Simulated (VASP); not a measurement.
A run of VASP 6.6.1 is set up as follows.

The input INCAR:

```
SYSTEM = Si64N
PREC = Accurate
ENCUT = 520
EDIFF = 1E-6
ISMEAR = -1
SIGMA = 0.05
LREAL = Auto
LASPH = .True.
NELM = 80
ALGO = Normal
ISIF = 2
LWAVE = .False.
LCHARG = .False.
GGA = PS
NBANDS = 168
NELECT = 260.0
ISYM = 0
```

File KPOINTS:

```
Automatic mesh
0
Gamma
  1 1 1
  0.25 0.25 0.25
```

File POSCAR:

```
Si64N
1.0
   10.8655790000      0.0000000000      0.0000000000
    0.0000000000     10.8655790000      0.0000000000
    0.0000000000      0.0000000000     10.8655790000
Si N
64 1
Direct
    0.0016860000      0.0004430000      0.0045400000
    0.9988910000      0.9984120000      0.4988790000
    0.9991740000      0.5016530000      0.0007020000
    0.9846110000      0.5255410000      0.5144440000
    0.4989300000      0.0026980000      0.9991360000
    0.4923840000      0.0006840000      0.4961800000
    0.5059900000      0.4998000000      0.9928340000
    0.4985430000      0.5015690000      0.4998310000
    0.1240240000      0.1302730000      0.1276720000
    0.1284020000      0.1187970000      0.6234040000
    0.1246040000      0.6259050000      0.1260970000
    0.1291780000      0.6337230000      0.6293600000
    0.6235130000      0.1307260000      0.1211080000
    0.6177440000      0.1178200000      0.6253410000
    0.6237620000      0.6254330000      0.1240330000
    0.6201620000      0.6340490000      0.6200070000
    0.2493230000      0.2526630000      0.9999900000
    0.2448580000      0.2537960000      0.5017130000
    0.2512270000      0.7493950000      0.0014750000
    0.2501130000      0.7519810000      0.4978810000
    0.7514090000      0.2534410000      0.9955600000
    0.7362150000      0.2326720000      0.4872680000
    0.7474230000      0.7519710000      0.0007250000
    0.7450400000      0.7586270000      0.4954850000
    0.3740660000      0.3789900000      0.1240770000
    0.3741080000      0.3767140000      0.6245070000
    0.3741270000      0.8779750000      0.1245300000
    0.3730190000      0.8760930000      0.6240410000
    0.8741120000      0.3766840000      0.1246160000
    0.8706140000      0.3178970000      0.6240930000
    0.8736970000      0.8760310000      0.1238080000
    0.8741260000      0.8754620000      0.6246130000
    0.2486980000      0.0027020000      0.2493680000
    0.2537700000      0.0009760000      0.7518740000
    0.2429770000      0.5000820000      0.2558210000
    0.2501270000      0.5016880000      0.7494720000
    0.7459560000      0.0010870000      0.2430920000
    0.7483770000      0.9984280000      0.7493630000
    0.7494500000      0.5015140000      0.2490520000
    0.7648940000      0.5255070000      0.7344190000
    0.3703890000      0.1306980000      0.3741890000
    0.3769680000      0.1303360000      0.8747030000
    0.3736260000      0.6256220000      0.3742200000
    0.3758140000      0.6256800000      0.8749100000
    0.8749920000      0.1183130000      0.3687950000
    0.8730820000      0.1180980000      0.8795340000
    0.8695710000      0.6342160000      0.3704930000
    0.8790300000      0.6336720000      0.8798140000
    0.9971830000      0.2539040000      0.2530280000
    0.0092830000      0.2346810000      0.7604520000
    0.9993280000      0.7531720000      0.2472540000
    0.0027640000      0.7578540000      0.7532430000
    0.4977540000      0.2529160000      0.2484240000
    0.5023210000      0.2536550000      0.7475700000
    0.4973460000      0.7502750000      0.2477380000
    0.4967080000      0.7532360000      0.7496790000
    0.1090610000      0.3809010000      0.3894960000
    0.1247080000      0.3786540000      0.8751720000
    0.1249270000      0.8761380000      0.3734570000
    0.1288550000      0.8793230000      0.8790820000
    0.6232230000      0.3779050000      0.3737380000
    0.6397540000      0.3801870000      0.8588730000
    0.6199020000      0.8803110000      0.3702070000
    0.6230290000      0.8760490000      0.8753610000
    0.8741130000      0.4751140000      0.6236940000
```

Potentials or basis: VASP PAW PBE potentials, release 64 (Si, N).

Run with:

```sh
$ cat potpaw_PBE.64/Si/POTCAR potpaw_PBE.64/N/POTCAR > POTCAR
$ mpirun -np 1 vasp_std > vasp.out
```

Task: Predict the largest force.

Result: 0.212 eV/Å.

Forces on the atoms (eV/Å):
```
Si   0.014  0.041  0.038
Si   0.021  0.015  0.036
Si   0.026  0.013  0.030
Si   0.071 -0.001 -0.065
Si   0.026  0.034  0.018
Si   0.039  0.014  0.046
Si   0.006  0.007  0.030
Si   0.033  0.017  0.015
Si  -0.014 -0.030 -0.041
Si  -0.009 -0.011 -0.013
Si  -0.028 -0.025 -0.028
Si  -0.071 -0.009 -0.022
Si  -0.026 -0.014 -0.029
Si  -0.031 -0.005  0.024
Si  -0.024 -0.030 -0.030
Si  -0.072 -0.001  0.028
Si   0.027  0.029  0.026
Si   0.022  0.031  0.001
Si   0.011  0.044  0.008
Si   0.069  0.075  0.043
Si  -0.003  0.032  0.022
Si  -0.002 -0.014  0.002
Si   0.043  0.078  0.068
Si   0.041 -0.009  0.040
Si  -0.037 -0.004 -0.033
Si  -0.026 -0.027 -0.013
Si  -0.018 -0.039 -0.017
Si  -0.026 -0.032 -0.040
Si  -0.014 -0.027 -0.027
Si   0.159 -0.035  0.135
Si  -0.047 -0.032 -0.030
Si  -0.024 -0.009 -0.021
Si   0.020  0.035  0.024
Si   0.040  0.042  0.013
Si   0.031  0.002  0.010
Si   0.029  0.011  0.027
Si   0.045  0.011  0.038
Si   0.034  0.013  0.022
Si   0.011  0.018  0.032
Si  -0.064  0.019  0.067
Si  -0.023 -0.014 -0.032
Si  -0.033 -0.035 -0.019
Si  -0.028 -0.028 -0.025
Si  -0.028 -0.023 -0.026
Si   0.018 -0.003 -0.032
Si  -0.016 -0.008 -0.016
Si   0.027 -0.008 -0.060
Si  -0.022 -0.013 -0.077
Si  -0.015  0.013  0.040
Si  -0.058  0.013 -0.051
Si   0.026  0.007  0.054
Si   0.034  0.018  0.033
Si   0.020  0.024  0.018
Si   0.043  0.015 -0.017
Si   0.015  0.016  0.012
Si   0.059 -0.001  0.024
Si  -0.028  0.004  0.016
Si  -0.039 -0.043 -0.039
Si  -0.040 -0.021 -0.051
Si  -0.044 -0.033 -0.039
Si  -0.038  0.024 -0.040
Si   0.018  0.000 -0.029
Si  -0.038 -0.023 -0.038
Si  -0.053 -0.018 -0.038
N   -0.040 -0.093 -0.002
```

Caveat: the cell carries a net charge on a neutralising background, which shifts energy and pressure; the PAW data sets were made with another functional, which shifts forces and pressure a little.

Cost: the PBEsol single point behind this (65 atoms in its input) took 45 min of wall time on one MPI rank of Intel Xeon (Emerald Rapids). The host was shared, so the time is rough.
